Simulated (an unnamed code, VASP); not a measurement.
Given: the input of a run of VASP 6.6.1 on IrS.

The input INCAR:

```
PREC = Accurate ; ENCUT = 500
EDIFF = 1E-6 ; ISMEAR = -1
SIGMA = 0.05 ; LREAL = F
LASPH = T ; NELM = 120
ALGO = Normal ; ISIF = 2
LWAVE = F ; LCHARG = T
GGA = PE ; LELF = T
LVHAR = T ; NBANDS = 14
GGA_COMPAT = F
```

KPOINTS

```
Automatic mesh
0
Gamma
  9 9 6
```

File POSCAR:

```
IrS
1.0
    3.5128099106      0.0000000000      0.0000000000
   -1.7564049503      3.0421826188      0.0000000000
    0.0000000000      0.0000000000      4.3744675953
Ir S
1 1
Direct
    0.0000000000      0.0000000000      0.5000000000
    0.6666666700      0.3333333300      0.0000000000
```

Potentials or basis: VASP PAW PBE potentials, release 64 (Ir, S).

Command:

```sh
$ cat potpaw_PBE.64/Ir/POTCAR potpaw_PBE.64/S/POTCAR > POTCAR
$ mpirun -np 1 vasp_std > vasp.out
```

Question: Set up the same calculation for the unnamed code. Potentials there: all-electron LAPW, scalar-relativistic.

Answer: As run (the cutoff follows the program's own potentials):

File input.yaml:

```yaml
crystal:
  lattice:
    - [3.5128099106, 0.0, 0.0]
    - [-1.7564049503, 3.0421826188, 0.0]
    - [0.0, 0.0, 4.3744675953]
  atoms:
    - { symbol: Ir, position: [0.0, 0.0, 0.5] }
    - { symbol: S, position: [0.66666667, 0.33333333, 0.0] }
kpoints:
  mp_grid: { grid: [9, 9, 6] }
scf:
  occupations: { method: fermi_dirac, width: 0.05 }
hamiltonian:
  xc: pbe
  pseudopotentials: { kind: all_electron, lapw: { basis_error: 0.0005 } }
output:
  forces: true
  stress: true
  eigenvalues: true
```

Potentials or basis: all-electron LAPW, scalar-relativistic.

Launch:

```console
$ dft run input.yaml --threads 1 --pin off --max-ram 3072MiB --backend cpu --events-out ev --progress --plain --runs-dir out
```

Both were run:

|  | VASP | unnamed code | unnamed code less VASP |
| --- | --- | --- | --- |
| gap on the k mesh at the Fermi level (eV) | none | none | - |
| pressure (GPa) | -27.4 | -27.4 | 0.00 |
| traceless stress, the component that is largest in VASP (GPa) | -7.14 | -7.08 | +0.054 |

A gap of «none» marks a metal or a gap that the smearing closes. The unnamed code ran all-electron here, and VASP with PAW potentials.

Spin-orbit coupling is off throughout.

Time and hardware:

- unnamed code: 15 s of wall time on 1 thread of an Arm Neoverse V2, started by `dft run input.yaml --threads 1 --pin off --max-ram 3072MiB --backend cpu --events-out ev --progress --plain --runs-dir out`.

Each time is that of a single run on a host shared with other jobs, which can slow it. A run may also have computed things that aren't shown. The unnamed code was a development build. These times show the scale of the cost.
